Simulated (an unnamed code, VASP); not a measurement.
**Ta: VASP beside the unnamed code**

File INCAR:

```
SYSTEM = Ta
PREC = Accurate
ENCUT = 520
EDIFF = 1E-7
ISMEAR = 0
SIGMA = 0.1
LREAL = .False.
LASPH = .True.
NELM = 80
ALGO = Fast
ISIF = 2
LWAVE = .False.
LCHARG = .True.
GGA = PE
LELF = .True.
LVHAR = .True.
NBANDS = 18
```

Contents of KPOINTS:

```
Automatic mesh
0
Gamma
  15 15 8
  0 0 0
```

The input POSCAR:

```
Ta
1.0
    2.9003720726      0.0000000000      0.0000000000
   -1.4501860363      2.5117958953      0.0000000000
    0.0000000000      0.0000000000      5.1662740000
Ta
2
Direct
    0.6666666700      0.3333333300      0.7674206788
    0.3333333300      0.6666666700      0.2500000000
```

Input for the unnamed code:

```yaml
crystal:
  lattice:
    - [2.9003720726, 0.0, 0.0]
    - [-1.4501860363, 2.5117958953, 0.0]
    - [0.0, 0.0, 5.166274]
  atoms:
    - { symbol: Ta, position: [0.66666667, 0.33333333, 0.7674206788] }
    - { symbol: Ta, position: [0.33333333, 0.66666667, 0.25] }
basis:
  ecutwfc: 420
kpoints:
  mp_grid: { grid: [15, 15, 8] }
hamiltonian:
  xc: pbe
scf:
  occupations: { method: gaussian, width: 0.1 }
output:
  forces: true
  stress: true
  eigenvalues: true
```

Change from the starting cell: one atom moved.

Alike in both runs: task single point; functional PBE; k mesh 15 × 15 × 8; occupations gaussian, width 0.1 eV; no spin polarisation.

|  | VASP | unnamed code |
| --- | --- | --- |
| version | VASP 6.6.1 | unnamed code |
| potentials or method | VASP PAW PBE potentials, release 64 (Ta_pv) | scalar-relativistic, plane waves, PAW |
| plane-wave cutoff (eV) | 520 | 420 |
| valence electrons in the cell | 22 | 26 |

The unnamed code gave:

- gap on the k mesh at the Fermi level (eV): none
- pressure (GPa): -0.2
- traceless stress, the component that is largest in VASP (GPa): -0.24
- rms of the force components (eV/Å): 0.584

What did VASP give for the same quantities?

gap on the k mesh at the Fermi level (eV): none; pressure (GPa): -0.2; traceless stress, the component that is largest in VASP (GPa): -0.23; rms of the force components (eV/Å): 0.583.

Atom by atom the forces differ by 0.001 eV/Å (rms over components). A gap of «none» marks a metal or a gap that the smearing closes. VASP's potentials hold 22 valence electrons a cell and the unnamed code's 26, so a difference there can come from the potentials and not from the codes.

Spin-orbit coupling is off throughout.
